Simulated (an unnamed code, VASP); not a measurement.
**FeIBr: VASP beside the unnamed code**

```xyz
3
Lattice="3.6479 0.0000 0.0000 -1.8240 3.1592 0.0000 0.0000 0.0000 30.5051" Properties=species:S:1:pos:R:3 pbc="T T T"
Fe    0.0000    2.1061    8.8669
Br    1.8240    1.0531   10.6368
I     1.8240    1.0531    7.4963
```

Alike in both runs: task single point; functional LDA; k mesh 12 × 12 × 1; no spin polarisation.

|  | VASP | unnamed code |
| --- | --- | --- |
| version | VASP 6.6.1 | unnamed code |
| potentials or method | VASP PAW LDA potentials, release 64 (Fe, Br, I) | plane waves, PAW |
| plane-wave cutoff (eV) | 520 | 420 |
| occupations | gaussian, width 0.01 eV | fixed |
| valence electrons in the cell | 22 | 40 |

The unnamed code gave:

| Quantity | Value |
| --- | --- |
| gap on the k mesh at the Fermi level (eV) | 0.12 |
| rms of the force components (eV/Å) | 0.460 |

Q: Which values does VASP return?

A: gap on the k mesh at the Fermi level (eV): 0.12; rms of the force components (eV/Å): 0.456.

LDA's correlation is that of Perdew and Zunger in VASP and of Perdew and Wang (1992) in the unnamed code. Atom by atom the forces differ by 0.004 eV/Å (rms over components). VASP's potentials hold 22 valence electrons a cell and the unnamed code's 40, so a difference there can come from the potentials and not from the codes. The unnamed code's warnings: xc potential rough in thin density.

Spin-orbit coupling is off throughout.

Run times:

- unnamed code: 2.4 s of wall time on 4 threads of an AMD EPYC 9R45 (Zen 5), started by `dft run input.yaml --threads 4 --pin off --max-ram 5529MiB --backend cpu --events-out ev --progress --plain --runs-dir out`.

Each time is that of a single run on a host shared with other jobs, which can slow it. A run may also have computed things that aren't shown. The unnamed code was a development build.
